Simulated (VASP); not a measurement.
Here is a VASP 6.6.1 calculation.

INCAR

```
SYSTEM = W
PREC = Accurate ; ENCUT = 400
EDIFF = 1E-8 ; ISMEAR = -1
SIGMA = 0.05 ; LREAL = .False.
LASPH = .True. ; NELM = 120
ALGO = Normal ; ISIF = 2
LWAVE = .False. ; LCHARG = .False.
LEFG = .True. ; NBANDS = 13
GGA_COMPAT = .False.
```

The input KPOINTS:

```
regular mesh
0
Gamma
  14 14 14
  0 0 0
```

Contents of POSCAR:

```
W
1.0
    0.0000000000      2.0909000000      2.0300000000
    2.0909000000      0.0000000000      2.0300000000
    2.0909000000      2.0909000000      0.0000000000
W
1
Direct
    0.0000000000      0.0000000000      0.0000000000
```

Potentials or basis: VASP PAW LDA potentials, release 64 (W_sv).

Launch:

```console
$ cat potpaw_LDA.64/W_sv/POTCAR > POTCAR
$ mpirun -np 1 vasp_std > vasp.out
```

Question: Predict the band gap on the k mesh.

Answer: Zero (bands 7 and 8 overlap by 3.62 eV).

Question: Estimate the pressure.

Answer: -29.1 GPa.

Electric field gradients, principal values (V/Å²):
```tsv
atom	least	middle	greatest (by size)
1 W	-7.378	-7.379	14.758
```

Caveat: the cell differs from its parent crystal (equal xx and yy strain of +3 %); the stress differs along the axes, from -35 to -26 GPa; without QUAD_EFG the Cq values of the log hold for a quadrupole moment of 1 mb, not for the nuclei; spin-orbit coupling is left out, which moves the levels of the heavy elements.

Cost: the VASP run behind this took 23 s of wall time on one MPI rank of Intel Xeon 8481C. The host was shared with other jobs, which can slow a run.
